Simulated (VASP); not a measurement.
Runs of VASP 6.6.1 on PbSe. The structure is that of space group Fm-3m (No. 225), or close to it. The cells are those of the table. 

```tsv
task	level	spin	cell	k mesh	cutoff (eV)	smearing	dipole correction	grid for exact exchange (PRECFOCK)	share of exact exchange	tolerance level	purpose	gap on the mesh (eV)	pressure (GPa)
single point	B3LYP	off	a = 4.299 Å, angles 60.0°, 2 atoms	4 × 4 × 4	520	fermi-dirac 0.05 eV	no	Normal	0.2	-	-	1.19	(d)
single point	B3LYP	off	a = 4.328 Å, angles 60.0°, 2 atoms	4 × 4 × 4	520	fermi-dirac 0.05 eV	no	Normal	0.2	-	-	1.26	(b)
single point	B3LYP5	off	a = 4.328 Å, angles 60.0°, 2 atoms	4 × 4 × 4	520	fermi-dirac 0.05 eV	no	Normal	0.2	-	-	1.26	4.6
single point	B3LYP	off	a = 4.413 Å, angles 60.0°, 2 atoms	4 × 4 × 4	520	fermi-dirac 0.05 eV	no	Normal	0.2	-	-	1.44	1.2
single point	B3LYP	off	a = 4.270 Å, angles 60.0°, 2 atoms	4 × 4 × 4	520	fermi-dirac 0.05 eV	no	Normal	0.2	-	-	1.12	(a)
single point	B3LYP5	off	a = 4.413 Å, angles 60.0°, 2 atoms	4 × 4 × 4	520	fermi-dirac 0.05 eV	no	Normal	0.2	-	-	1.44	1.3
single point	B3LYP5	off	a = 4.357 Å, angles 60.0°, 2 atoms	4 × 4 × 4	520	fermi-dirac 0.05 eV	no	Normal	0.2	-	-	1.32	3.4
single point	B3LYP	off	a = 4.385 Å, angles 60.0°, 2 atoms	4 × 4 × 4	520	fermi-dirac 0.05 eV	no	Normal	0.2	-	-	1.39	(c)
single point	B3LYP	off	a = 4.357 Å, angles 60.0°, 2 atoms	4 × 4 × 4	520	fermi-dirac 0.05 eV	no	Normal	0.2	-	-	1.33	3.3
band structure	HSE06	off	a = 4.328 Å, angles 60.0°, 2 atoms	4 × 4 × 4	280	gaussian 0.03 eV	-	Fast	0.25	tight	bands	0.72	-
single point	B3LYP5	off	a = 4.385 Å, angles 60.0°, 2 atoms	4 × 4 × 4	520	fermi-dirac 0.05 eV	no	Normal	0.2	-	-	1.38	2.3
relaxation of cell and atoms	PBE	non-collinear, zero start, SOC	relaxed from a = 4.468 Å, angles 60.0°, 2 atoms	8 × 8 × 8	620	gaussian 0.03 eV	-	-	-	screening	cell	-	0.0
```

Alike in all rows: potentials or basis VASP PAW PBE potentials, release 64 (Pb_d, Se).

**Question.** Fill in the values left out.

**Answer.** (a) 7.4; (b) 4.5; (c) 2.2; (d) 5.8.

Caveats: some runs use coarse meshes; the PAW data sets were made with another functional, which shifts forces and pressure a little (at least some runs); spin-orbit coupling is left out, which moves the levels of the heavy elements (at least some runs); the cutoff is under 1.25 times the usual one of these potentials, so pressure, stress and relaxed cells hold a basis-set (Pulay) error (at least some runs).

A k mesh can miss the band edges, and rows without SOC leave out spin-orbit coupling on Pb, Se.

Wall time of the runs with 2 atoms in the input: PBE cell relaxation with spin-orbit coupling, 12 min; HSE06 band structure, 14 min; B3LYP single point (6 runs), 8.8 to 32 min each; B3LYP5 single point (4 runs), 24 to 30 min each. They ran on one MPI rank of various AMD EPYC and Intel Xeon processors. Launch command of the longest: `mpirun -np 1 vasp_std > vasp.out`. The times give a sense of scale, and aren't a controlled comparison. The hosts were shared with other jobs, which can slow a run.
